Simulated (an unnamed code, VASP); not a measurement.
**Ga2O3 in VASP and in the unnamed code**

```
CELL_PARAMETERS angstrom
3.13137 0.00000 0.00000
-1.56568 2.71184 0.00000
0.00000 0.00000 8.78000
ATOMIC_POSITIONS crystal
Ga 0.00000 0.00000 0.79984
Ga 0.00000 0.00000 0.20016
O 0.33333 0.66667 0.72514
O 0.33333 0.66667 0.27486
O 0.00000 0.00000 0.00000
```

Alike in both runs: task relaxation of cell and atoms; functional PBE; k mesh 12 × 12 × 4; occupations gaussian, width 0.02 eV; no spin polarisation.

|  | VASP | unnamed code |
| --- | --- | --- |
| version | VASP 6.6.1 | unnamed code |
| potentials or method | VASP PAW PBE potentials, release 64 (Ga_d, O) | scalar-relativistic, plane waves, PAW |
| plane-wave cutoff (eV) | 600 | 420 |
| valence electrons in the cell | 44 | 44 |

```tsv
	VASP	unnamed code	unnamed code less VASP
gap on the k mesh at the Fermi level, each at its own relaxed structure (eV)	0.65	0.71	+0.058
relaxed volume (Å³/atom)	14.93	15.32	+0.394
relaxed length of the cell vector where the two differ most in proportion (Å)	8.783	9.023	+0.2401
```

Time and hardware:

- unnamed code: 127 s of wall time on 1 thread of an Intel Xeon Platinum 8259CL (Skylake/Cascade Lake), started by `dft run input.yaml --threads 1 --pin off --max-ram 2560MiB --backend cpu --events-out ev --progress --plain --runs-dir out`.

Each time is that of a single run on a shared host, so it is rough. The unnamed code's time covers its whole relaxation, of 11 steps. The unnamed code was a development build.
